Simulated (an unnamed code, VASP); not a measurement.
## TiCo: VASP beside the unnamed code

Contents of POSCAR:

```
TiCo
1.0
    3.0085154183      0.0000000000      0.0000000000
    0.0000000000      3.0085154183      0.0000000000
    0.0000000000      0.0000000000      3.0085154183
Ti Co
1 1
Direct
    0.0000000000      0.0000000000      0.0000000000
    0.5000000000      0.5000000000      0.5000000000
```

The input INCAR.step1:

```
SYSTEM = TiCo
  ALGO = Normal
  EDIFF = 1E-4
  ENCUT = 520
  GGA = PE
  ISMEAR = 0
  ISPIN = 2
  LASPH = .TRUE.
  LCHARG = .FALSE.
  LMAXMIX = 4
  LREAL = .FALSE.
  LWAVE = .TRUE.
  MAGMOM = -0.29 1.55
  NBANDS = 22
  NELM = 150
  PREC = Accurate
  SIGMA = 0.05
```

The input INCAR.step2:

```
SYSTEM = TiCo
  ALGO = Normal
  EDIFF = 1E-6
  ENCUT = 520
  ISIF = 2
  ISMEAR = 0
  ISPIN = 2
  ISTART = 1
  LASPH = .TRUE.
  LCHARG = .TRUE.
  LELF = .TRUE.
  LMAXMIX = 4
  LMIXTAU = .TRUE.
  LORBIT = 11
  LREAL = .FALSE.
  LVHAR = .TRUE.
  LWAVE = .FALSE.
  MAGMOM = -0.29 1.55
  METAGGA = R2SCAN
  NBANDS = 22
  NELM = 150
  PREC = Accurate
  SIGMA = 0.05
```

Contents of KPOINTS:

```
k-points
0
G
  12 12 12
  0 0 0
```

Input for the unnamed code:

```yaml
crystal:
  lattice:
    - [3.0085154183, 0.0, 0.0]
    - [0.0, 3.0085154183, 0.0]
    - [0.0, 0.0, 3.0085154183]
  atoms:
    - { symbol: Ti, position: [0.0, 0.0, 0.0], spin: -0.29 }
    - { symbol: Co, position: [0.5, 0.5, 0.5], spin: 1.55 }
basis:
  ecutwfc: 500
  ecutrho_ratio: 4
kpoints:
  mp_grid: { grid: [12, 12, 12] }
hamiltonian:
  xc: r2scan
scf:
  occupations: { method: gaussian, width: 0.05 }
output:
  forces: true
  stress: true
  eigenvalues: true
  populations: true
magnetization:
  spin_polarized: true
```

Alike in both runs: task single point; functional r2SCAN; k mesh 12 × 12 × 12; occupations gaussian, width 0.05 eV; collinear spin.

|  | VASP | unnamed code |
| --- | --- | --- |
| version | VASP 6.6.1 | unnamed code |
| potentials or method | VASP PAW PBE potentials, release 64 (Ti_sv, Co) | scalar-relativistic, plane waves, PAW |
| plane-wave cutoff (eV) | 520 | 500 |
| valence electrons in the cell | 21 | 29 |

The unnamed code gave:

| Quantity | Value |
| --- | --- |
| gap on the k mesh at the Fermi level (eV) | none |
| pressure (GPa) | -3.0 |
| net moment per atom (μB) | 0.45 |
| size of the moment on the site where the two differ most (μB) | 1.45 |

Q: Estimate VASP's values.

A: gap on the k mesh at the Fermi level (eV): none; pressure (GPa): -2.7; net moment per atom (μB): 0.45; size of the moment on the site where the two differ most (μB): 1.42.

VASP's potentials were made for PBE, not for r2SCAN. Site moments also hang on the region over which each program counts them. A gap of «none» marks a metal or a gap that the smearing closes. With one functional, cell and mesh, what is left measures potentials, basis and numerics. VASP's potentials hold 21 valence electrons a cell and the unnamed code's 29, so a difference there can come from the potentials and not from the codes. The unnamed code's warnings: stability check not made.

Time and hardware:

|  | VASP | unnamed code |
| --- | --- | --- |
| wall time | not given | 9.8 s |
| run on | 1 core | 4 threads |
| processor | Intel Xeon 8259CL | Intel Xeon Platinum 8259CL (Skylake/Cascade Lake) |
| launch command | `mpirun -np 1 vasp_std > vasp.out` | `dft run input.yaml --threads 4 --pin off --max-ram 7168MiB --backend cpu --events-out ev --progress --plain --runs-dir out` |

Each time is that of a single run on a shared host, so it is rough. A run may also have computed things that aren't shown. The unnamed code was a development build. These times show the scale of the cost.
